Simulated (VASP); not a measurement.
In2BiP: single point with r2SCAN

In2BiP:

```
P In Bi
1.0
     4.46880    0.00000    0.00000
     0.00000    4.46880    0.00000
     0.00000    0.00000   12.66912
P In Bi
2 4 2
Direct
  0.50000 0.00000 0.10774
  0.00000 0.50000 0.89226
  0.50000 0.50000 0.00000
  0.00000 0.00000 0.78346
  0.50000 0.50000 0.50000
  0.00000 0.00000 0.21654
  0.50000 0.00000 0.64142
  0.00000 0.50000 0.35858
```

| Quantity | Value |
| --- | --- |
| Program | VASP 6.6.1 |
| Task | single point |
| Functional | r2SCAN |
| Potentials or basis | VASP PAW PBE potentials, release 64 (P, In_d, Bi_d) |
| Cutoff | 520 eV |
| k mesh | 6 × 6 × 2 |
| Occupations | fermi-dirac, width 0.02 eV |
| Spin | no spin polarisation |

```
Pressure               : -0.1 GPa
Band gap on the k mesh : zero (filled and empty bands touch)
```

Forces on the atoms (eV/Å):
```
P    0.000  0.000 -0.002
P    0.000  0.000  0.002
In   0.000  0.000  0.000
In   0.000  0.000  0.002
In   0.000  0.000  0.000
In   0.000  0.000 -0.002
Bi   0.000  0.000  0.001
Bi   0.000  0.000 -0.001
```

Levels at points of the mesh, in eV from the Fermi level:
```tsv
k point	band 42	band 43	band 44	band 45	band 46	band 47	band 48	band 49	band 50	band 51
(0.00, 0.00, 0.00)	-1.25	-1.25	-0.82	-0.48	-0.01	-0.01	0.97	1.22	1.79	2.36
(0.50, 0.00, 0.00)	-2.18	-1.38	-1.36	-0.49	-0.47	0.34	0.38	2.02	2.05	4.03
(0.50, 0.50, 0.00)	-3.17	-2.55	-2.52	-2.48	-2.48	1.26	1.26	1.59	1.59	3.50
(0.00, 0.00, 0.50)	-2.17	-1.01	-1.01	-0.22	-0.22	0.92	0.94	1.26	1.37	2.13
(0.50, 0.00, 0.50)	-2.22	-2.21	-2.18	-0.49	-0.47	1.06	1.12	1.48	1.55	3.62
(0.50, 0.50, 0.50)	-2.97	-2.79	-2.69	-2.58	-2.58	1.78	1.78	2.13	2.25	2.52
```

Wall time 23 min on 1 thread of Intel(R) Xeon(R) Processor (Emerald Rapids) (shared host), peak memory 0.52 GiB.

Caveat: the PAW data sets were made with another functional, which shifts forces and pressure a little; spin-orbit coupling is left out, which moves the levels of the heavy elements.
